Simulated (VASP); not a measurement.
## TiSe2: single point with SVWN5

Crystal: TiSe2.

```xyz
3
Lattice="3.4638 0.0000 0.0000 -1.7319 2.9998 0.0000 0.0000 0.0000 5.8814" Properties=species:S:1:pos:R:3 pbc="T T T"
Se    1.7319    0.9999    4.3805
Se    0.0000    1.9998    1.5009
Ti    0.0000    0.0000    0.0000
```

```json
{
 "Program": "VASP 6.6.1",
 "Task": "single point",
 "Functional": "SVWN5",
 "Potentials or basis": "VASP PAW PBE potentials, release 64 (Se, Ti_sv)",
 "Cutoff": "500 eV",
 "k mesh": "9 × 9 × 5",
 "Occupations": "fermi-dirac, width 0.05 eV",
 "Spin": "no spin polarisation",
 "Dipole correction": "no",
 "Further INCAR settings": "ALGO = Normal; EDIFF = 1e-06; NBANDS = 19"
}
```

| Quantity | Value |
| --- | --- |
| Pressure | 0.6 GPa |
| Largest force | 0.386 eV/Å |
| Band gap on the k mesh | zero (bands 12 and 13 overlap by 0.68 eV) |

Forces in eV/Å, atoms in the order of the input:
```
Se   0.000  0.000 -0.386
Se   0.000  0.000  0.386
Ti   0.000  0.000  0.000
```

Stress tensor (GPa, compression positive):
```
0.20 0.00 0.00
0.00 0.20 0.00
0.00 0.00 1.52
```

Levels at points of the mesh, in eV from the Fermi level:
| k point | band 8 | band 9 | band 10 | band 11 | band 12 | band 13 | band 14 | band 15 | band 16 | band 17 |
| --- | --- | --- | --- | --- | --- | --- | --- | --- | --- | --- |
| (0.00, 0.00, 0.00) | -2.39 | -2.39 | 0.34 | 0.49 | 0.49 | 0.66 | 0.66 | 0.66 | 3.65 | 3.65 |

It took 31 s on 1 thread of AMD EPYC 9R45 96-Core Processor (Zen 5) (shared host), peak memory 0.16 GiB.

Caveat: the PAW data sets were made with another functional, which shifts forces and pressure a little.
